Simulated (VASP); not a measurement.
# Sc (Fm-3m) in VASP: notebook

Runs on Sc. Level: LDA. Tasks: single point.

All numbers are computed with VASP 6.6.1; they aren't measurements. Logs are shortened: lines on timing, memory, paths and dates and some standing lists are left out, and cuts for length are marked.

**1. The cell of the first run**

The structure is cubic, space group Fm-3m (No. 225). The conventional cell has a = 4.520 Å, b = 4.520 Å, c = 4.520 Å, α = 90.00°, β = 90.00°, γ = 90.00°. Within 4.2 Å of Sc (site symmetry m-3m) lie 12 Sc at 3.20 Å.

This isn't the form of Sc at room conditions, which is hcp.

**2. Single point, LDA**

The input, INCAR:

```
SYSTEM = Sc
PREC = Accurate ; ENCUT = 500
EDIFF = 1E-6 ; ISMEAR = -1
SIGMA = 0.03 ; LREAL = .False.
LASPH = .True. ; NELM = 120
ALGO = Normal ; ISIF = 2
LWAVE = .False. ; LCHARG = .False.
NBANDS = 12 ; GGA_COMPAT = .False.
```

The input, KPOINTS:

```
Automatic mesh
0
Gamma
  13 13 13
  0 0 0
```

The input, POSCAR:

```
Sc
1.0
    0.0000000000      2.2600000000      2.2600000000
    2.2600000000      0.0000000000      2.2600000000
    2.2600000000      2.2600000000      0.0000000000
Sc
1
Direct
    0.0000000000      0.0000000000      0.0000000000
```

Potentials or basis: VASP PAW LDA potentials, release 64 (Sc_sv).

Launch:

```
cat potpaw_LDA.64/Sc_sv/POTCAR > POTCAR
mpirun -np 1 vasp_std > vasp.out
```

OUTCAR:

```text
SYSTEM = Sc
   PREC = Accurate
   ENCUT = 500
   EDIFF = 1E-6
   ISMEAR = -1
   LREAL = .False.
   LASPH = .True.
   NELM = 120
   ISIF = 2

 ion  position               nearest neighbor table
   1  0.000  0.000  0.000-

  LATTYP: Found a face centered cubic cell.
 ALAT       =     4.5200000000

  Lattice vectors:

 A1 = (   0.0000000000,   2.2600000000,   2.2600000000)
 A2 = (   2.2600000000,   0.0000000000,   2.2600000000)
 A3 = (   2.2600000000,   2.2600000000,   0.0000000000)

Analysis of symmetry for initial positions (statically):
=====================================================================
 Subroutine PRICEL returns:
 Original cell was already a primitive cell.

 Routine SETGRP: Setting up the symmetry group for a
 face centered cubic supercell.

 Subroutine GETGRP returns: Found 48 space group operations
 (whereof 48 operations were pure point group operations)
 out of a pool of 48 trial point group operations.

The static configuration has the point symmetry O_h .

Analysis of symmetry for dynamics (positions and initial velocities):
=====================================================================
 Subroutine PRICEL returns:
 Original cell was already a primitive cell.

 Routine SETGRP: Setting up the symmetry group for a
 face centered cubic supercell.

 Subroutine GETGRP returns: Found 48 space group operations
 (whereof 48 operations were pure point group operations)
 out of a pool of 48 trial point group operations.

The dynamic configuration has the point symmetry O_h .

 Subroutine INISYM returns: Found 48 space group operations
 (whereof 48 operations are pure point group operations),
 and found     1 'primitive' translations

----------------------------------------------------------------------------------------

                                     Primitive cell

  volume of cell :      23.0864

  direct lattice vectors                    reciprocal lattice vectors
     0.000000000  2.260000000  2.260000000    -0.221238938  0.221238938  0.221238938
     2.260000000  0.000000000  2.260000000     0.221238938 -0.221238938  0.221238938
     2.260000000  2.260000000  0.000000000     0.221238938  0.221238938 -0.221238938

  length of vectors
     3.196122651  3.196122651  3.196122651     0.383197081  0.383197081  0.383197081

  position of ions in fractional coordinates (direct lattice)
     0.000000000  0.000000000  0.000000000

  ion indices of the primitive-cell ions
   primitive index   ion index
                 1           1

----------------------------------------------------------------------------------------

 KPOINTS: Automatic mesh

Automatic generation of k-mesh.
 Grid dimensions read from file:
 generate k-points for:   13   13   13

 Generating k-lattice:

  Cartesian coordinates                     Fractional coordinates (reciprocal lattice)
    -0.017018380  0.017018380  0.017018380     0.076923077  0.000000000  0.000000000
     0.017018380 -0.017018380  0.017018380     0.000000000  0.076923077  0.000000000
     0.017018380  0.017018380 -0.017018380     0.000000000  0.000000000  0.076923077

  Length of vectors
     0.029476699  0.029476699  0.029476699

  Shift w.r.t. Gamma in fractional coordinates (k-lattice)
     0.000000000  0.000000000  0.000000000

 Subroutine IBZKPT returns following result:
 ===========================================

 Found     84 irreducible k-points:

 Following reciprocal coordinates:
            Coordinates               Weight
  0.000000  0.000000  0.000000      1.000000
  0.076923  0.000000  0.000000      8.000000
  0.153846  0.000000  0.000000      8.000000
  0.230769  0.000000  0.000000      8.000000
  0.307692  0.000000  0.000000      8.000000
  0.384615  0.000000  0.000000      8.000000
[... 16 lines left out ...]
  0.384615  0.153846  0.000000     24.000000
  0.461538  0.153846  0.000000     24.000000
 [... further k-points ...]
   k-points           NKPTS =     84   k-points in BZ     NKDIM =     84   number of bands    NBANDS=     12
   number of dos      NEDOS =    301   number of ions     NIONS =      1
   total plane-waves  NPLWV =  13824
   dimension x,y,z NGX =    24 NGY =   24 NGZ =   24
   dimension x,y,z NGXF=    48 NGYF=   48 NGZF=   48
   ions per type =               1
   NGX,Y,Z   is equivalent  to a cutoff of  12.48, 12.48, 12.48 a.u.
   NGXF,Y,Z  is equivalent  to a cutoff of  24.97, 24.97, 24.97 a.u.
 SYSTEM =  Sc
   PREC   = accura    normal or accurate (medium, high low for compatibility)
   ISTART =      0    job   : 0-new  1-cont  2-samecut
   ICHARG =      2    charge: 1-file 2-atom 10-const
   ISPIN  =      1    spin polarized calculation?
   LNONCOLLINEAR =      F non collinear calculations
   LSORBIT =      F    spin-orbit coupling
   LASPH  =      T    aspherical Exc in radial PAW
   ENCUT  =  500.0 eV  36.75 Ry    6.06 a.u.   5.83  5.83  5.83*2*pi/ulx,y,z
   NELM   =    120;   NELMIN=  2; NELMDL= -5     # of ELM steps
   EDIFF  = 0.1E-05   stopping-criterion for ELM
   LREAL  =      F    real-space projection
   EDIFFG = 0.1E-04   stopping-criterion for IOM
   NSW    =      0    number of steps for IOM
   IBRION =     -1    ionic relax: 0-MD 1-quasi-New 2-CG
   NFREE  =      0    steps in history (QN), initial steepest desc. (CG)
   ISIF   =      2    stress and relaxation
   ISYM   =      2    0-nonsym 1-usesym 2-fastsym
   POTIM  = 0.5000    time-step for ionic-motion
   TEBEG  =    0.0;   TEEND  =   0.0 temperature during run
   PSTRESS=    0.0 pullay stress
   NELECT =      11.0000    total number of electrons
   NUPDOWN=      -1.0000    fix difference up-down
   EMIN   =  10.00;   EMAX   =-10.00  energy-range for DOS
   EFERMI =   0.00;   METHOD = LEGACY
   ISMEAR =    -1;   SIGMA  =   0.03  broadening in eV -4-tet -1-fermi 0-gaus
   EFERMI_NEDOS =   21; number of points for ismear=-14 and -15
   IALGO  =     38    algorithm
   IMIX   =      4    mixing-type and parameters
     AMIX     =   0.40;   BMIX     =  1.00
     AMIX_MAG =   1.60;   BMIX_MAG =  1.00
  volume/ion in A,a.u.               =      23.09       155.79
  Fermi-wavevector in a.u.,A,eV,Ry     =   1.278657  2.416311 22.245021  1.634963
  Thomas-Fermi vector in A             =   2.411187
   LORBIT       =      0    0 simple, 1 ext, 2 COOP (PROOUT), +10 PAW based schemes
   GGA     = CA    functional components
   LHFCALC =     F    Hartree Fock is set to
   AEXX    =    0.0000 exact exchange contribution
   IVDW    =     0    specifies the selected vdW correction
   LEPSILON=     F    determine dielectric tensor
   LRPA    =     F    only Hartree local field effects (RPA)
 non-spin polarized calculation
  energy-cutoff  :      500.00
  volume of cell :       23.09
 maximum number of plane-waves:       597
   NGX = 11   NGY = 11   NGZ = 11

 number of electron      11.0000000 magnetization

 Free energy of the ion-electron system (eV)
  ---------------------------------------------------
  ext. energy  EPLUGINS =         0.00000000
  ---------------------------------------------------
  free energy    TOTEN  =        -6.68428272 eV

  energy without entropy =       -6.67946194  energy(sigma->0) =       -6.68187233

 E-fermi :   3.9220     XC(G=0): -10.4110

 val. band max:        3.9175476246   @ k =  -0.4615   0.1538   0.0000
 cond. band min:       3.9323684280   @ k =   0.4615   0.2308   0.0769
 fundamental gap:      0.0148208034
 Fermi energy:         3.9220254545

 k-point     1 :       0.0000    0.0000    0.0000
  band No.  band energies     occupation
      1     -44.7421      2.00000
      2     -23.4492      2.00000
      3     -23.4492      2.00000
      4     -23.4492      2.00000
      5      -1.3439      2.00000
      6       5.5295      0.00000
      7       5.5295      0.00000
      8       5.5295      0.00000
      9       7.0270      0.00000
     10       7.0270      0.00000
     11      16.8787      0.00000
     12      20.4602      0.00000

 k-point     2 :       0.0769    0.0000    0.0000
  band No.  band energies     occupation
      1     -44.7374      2.00000
      2     -23.4796      2.00000
      3     -23.4531      2.00000
      4     -23.4531      2.00000
      5      -1.1841      2.00000
      6       5.4109      0.00000
      7       5.5897      0.00000
      8       5.5897      0.00000
      9       6.9845      0.00000
     10       6.9845      0.00000
     11      17.0383      0.00000
     12      19.2986      0.00000

 k-point     3 :       0.1538    0.0000    0.0000
  band No.  band energies     occupation
      1     -44.7242      2.00000
      2     -23.5631      2.00000
      3     -23.4636      2.00000
      4     -23.4636      2.00000
      5      -0.7230      2.00000
      6       5.1084      0.00000
      7       5.7196      0.00000
      8       5.7196      0.00000
      9       6.9219      0.00000
     10       6.9219      0.00000
     11      16.9776      0.00000
     12      17.8462      0.00000
[... 286 lines left out ...]
 k-point    23 :       0.3846    0.1538    0.0000
  band No.  band energies     occupation
      1     -44.6694      2.00000
      2     -23.8274      2.00000
      3     -23.5468      2.00000
      4     -23.5374      2.00000
      5       1.5204      2.00000
      6       4.0906      0.00723
      7       5.1975      0.00000
      8       6.0213      0.00000
      9       7.4830      0.00000
     10       7.8726      0.00000
     11      13.2921      0.00000
     12      17.0202      0.00000

 k-point    24 :       0.4615    0.1538    0.0000
  band No.  band energies     occupation
      1     -44.6566      2.00000
      2     -23.8952      2.00000
      3     -23.5713      2.00000
      4     -23.5416      2.00000
      5       2.2109      2.00000
      6       3.9465      0.61260
      7       5.0708      0.00000
      8       5.8865      0.00000
      9       8.0552      0.00000
     10       8.1560      0.00000
     11      11.8120      0.00000
     12      16.4742      0.00000

 [... further k-points ...]
[... 5 lines left out ...]
  --------------------------------------------------------------------------------------
  -------------------------------------------------------------------------------------
  Total       -0.2610670     -0.2610670     -0.2610670     -0.0000000      0.0000000      0.0000000
  in kB      -18.1178773    -18.1178773    -18.1178773     -0.0000000      0.0000000      0.0000000
  external PRESSURE =     -18.1178773 kB  Pullay stress =       0.0000000 kB

 VOLUME and BASIS-vectors are now :
 -----------------------------------------------------------------------------
  energy-cutoff  :      500.00
  volume of cell :       23.09
      direct lattice vectors                 reciprocal lattice vectors
     0.000000000  2.260000000  2.260000000    -0.221238938  0.221238938  0.221238938
     2.260000000  0.000000000  2.260000000     0.221238938 -0.221238938  0.221238938
     2.260000000  2.260000000  0.000000000     0.221238938  0.221238938 -0.221238938

 POSITION                                       TOTAL-FORCE (eV/Angst)
 -----------------------------------------------------------------------------------
      0.00000      0.00000      0.00000         0.000000      0.000000      0.000000
 -----------------------------------------------------------------------------------
    total drift:                                0.000000      0.000000     -0.000000

  FREE ENERGIE OF THE ION-ELECTRON SYSTEM (eV)
  ---------------------------------------------------
  free  energy   TOTEN  =        -6.6842827187 eV

  energy  without entropy=       -6.6794619351  energy(sigma->0) =       -6.68187233
```

Run time: 20 s. Hardware: 1 thread of Intel Xeon 8481C, shared host; peak memory 0.14 GiB.

What came out:

```yaml
Free_energy: -6.6843 eV
Pressure: -1.8 GPa
Band_gap_on_the_k_mesh: zero (an odd number of electrons rules out a gap without spin polarisation)
```

**3. Single point, LDA, collinear spin**

The input, INCAR:

```
ALGO     = Normal         # electronic algorithm
EDIFF    = 1E-6           # SCF threshold, eV
ENCUT    = 500            # plane-wave cutoff, eV
GGA      = CA             # functional
GGA_COMPAT= False        
ISIF     = 2              # what is computed and relaxed
ISMEAR   = -1             # smearing method
ISPIN    = 2              # spin polarisation
LASPH    = True           # aspherical terms in the spheres
LCHARG   = False          # write CHGCAR
LMAXMIX  = 4              # l up to which the mixer works
LORBIT   = 11             # projections on sites
LREAL    = False          # projectors in reciprocal space
LWAVE    = False          # write WAVECAR
MAGMOM   = 1.2            # initial moments
NBANDS   = 16             # bands
NELM     = 200            # most SCF steps
NUPDOWN  = 1.2            # fixed moment
PREC     = Accurate       # precision mode
SIGMA    = 0.03           # smearing width, eV
```

The input, KPOINTS:

```
k-points
0
Gamma
  13 13 13
```

POSCAR is that of step 2.

Potentials or basis: VASP PAW LDA potentials, release 64 (Sc_sv).

Launch:

```
cat potpaw_LDA.64/Sc_sv/POTCAR > POTCAR
mpirun -np 1 vasp_std > vasp.out
```

Run time: 41 s. Hardware: 1 thread of Intel Xeon 8481C, shared host; peak memory 0.16 GiB.

The run converged. Its results:

| Item | Value |
| --- | --- |
| Free energy | -6.4933 eV |
| Pressure | 1.3 GPa |
| Net moment | 1.20 μB per cell |
| Site moments | Sc +0.74 μB |
| Valence electrons inside the program's atomic spheres | Sc 9.49 |

Caveat: the total moment is fixed, so each spin has its own Fermi level and the state may be an excited one.
